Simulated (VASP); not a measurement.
Runs of VASP 6.6.1 on Ga. The structure is that of space group I4/mmm (No. 139), or close to it. The cells are those of the table. 

| task | level | spin | cell | k mesh | smearing | grid for exact exchange (PRECFOCK) | share of exact exchange | screening parameter | gap on the mesh (eV) | pressure (GPa) | moment (μB) |
| --- | --- | --- | --- | --- | --- | --- | --- | --- | --- | --- | --- |
| single point | PBE0 | off | a = 3.029 Å, angles 125.6, 125.6, 80.5°, 1 atom | 7 × 7 × 7 | fermi-dirac 0.05 eV | Normal | 0.25 | - | none | 2.4 | - |
| relaxation of the atoms | PBEsol+D4 | non-collinear, zero start, SOC | atoms relaxed from a = 2.973, b = 3.075, c = 3.049 Å, angles 125.9, 125.2, 81.0°, 1 atom | 10 × 10 × 10 | gaussian 0.01 eV | - | - | - | - | -2.4 | 0.00 |
| single point | PBEsol-based global hybrid with 25 % exact exchange | off | a = 3.029 Å, angles 125.6, 125.6, 80.5°, 1 atom | 7 × 7 × 7 | fermi-dirac 0.05 eV | Normal | 0.25 | - | none | (a) | - |
| single point | PBE0 | off | a = 3.088 Å, angles 125.6, 125.6, 80.5°, 1 atom | 6 × 6 × 6 | fermi-dirac 0.05 eV | Normal | 0.25 | - | none | -0.8 | - |
| single point | PBEsol+D4 | non-collinear, zero start, SOC | a = 2.973, b = 3.075, c = 3.049 Å, angles 125.9, 125.2, 81.0°, 1 atom | 10 × 10 × 10 | gaussian 0.01 eV | - | - | - | - | -2.4 | 0.00 |
| single point | HSE06 | non-collinear, zero start, SOC | a = 3.029 Å, angles 125.6, 125.6, 80.5°, 1 atom | 6 × 6 × 6 | fermi-dirac 0.05 eV | Normal | 0.25 | 0.2079 1/Å | - | 3.2 | 0.00 |

Alike in all rows: potentials or basis VASP PAW PBE potentials, release 64 (Ga_d); cutoff (eV) 520.

Question: Estimate the missing entries.

Answer: (a) -0.2.

Caveats: some runs use coarse meshes; the PAW data sets were made with another functional, which shifts forces and pressure a little.

A k mesh can miss the band edges, and rows without SOC leave out spin-orbit coupling on Ga.

A gap of «none» marks levels without a gap at the run's occupations.

Timing: 6 timed runs behind this needed 91 s to 98 min of wall time each (median 36 min), on 1 to 4 MPI ranks of various AMD EPYC and Intel Xeon processors. For example: PBEsol+D4 relaxation with spin-orbit coupling, 91 s on 4 MPI ranks; PBEsol+D4 single point with spin-orbit coupling, 1.8 min on 4 MPI ranks; HSE06 single point with spin-orbit coupling, 51 min on 2 MPI ranks; PBE0 single point (2 runs), 21 to 98 min each on one MPI rank. Launch command of the longest: `mpirun -np 1 vasp_std > vasp.out`. This isn't a like-for-like benchmark. The hosts were shared with other jobs, which can slow a run.
